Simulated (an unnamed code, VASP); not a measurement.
## Two plane-wave programs on LaBe2

```
CELL_PARAMETERS angstrom
-2.07634 2.07634 6.71399
2.07634 -2.07634 6.71399
2.07634 2.07634 -6.71399
ATOMIC_POSITIONS crystal
La 0.75000 0.25000 0.50000
La 0.00000 0.00000 0.00000
Be 0.16576 0.66576 0.50000
Be 0.58424 0.58424 0.00000
Be 0.33424 0.83424 0.50000
Be 0.41576 0.41576 0.00000
```

Change from the starting cell: species swapped into the EuSi2 type (I4_1/amd, No. 141).

Alike in both runs: functional PBE; k mesh 6 × 6 × 6; occupations gaussian, width 0.2 eV; no spin polarisation.

The unnamed code relaxed the structure, and its values are those at the end. VASP's run is a single point on that final structure, the one shown.

```csv
,VASP,unnamed code
version,VASP 6.6.1,unnamed code
potentials or method,"VASP PAW PBE potentials, release 64 (La, Be)","scalar-relativistic, plane waves, PAW"
plane-wave cutoff (eV),520,420
valence electrons in the cell,30,30
```

```tsv
	VASP	unnamed code	unnamed code less VASP
gap on the k mesh at the Fermi level (eV)	none	none	-
pressure (GPa)	0.1	0.1	0.00
rms of the force components (eV/Å)	0.037	0.037	0.0000
```

A gap of «none» marks a metal or a gap that the smearing closes.

Spin-orbit coupling is off throughout.

How long it took:

- unnamed code: 40 s of wall time on 1 thread of an Intel Xeon at 2.7 GHz, started by `dft run input.yaml --threads 1 --pin off --max-ram 2560MiB --backend cpu --events-out ev --progress --plain --runs-dir out`.

Each time is that of a single run on a host shared with other jobs, which can slow it. The unnamed code's time covers its whole relaxation, of 5 steps. The unnamed code was a development build.
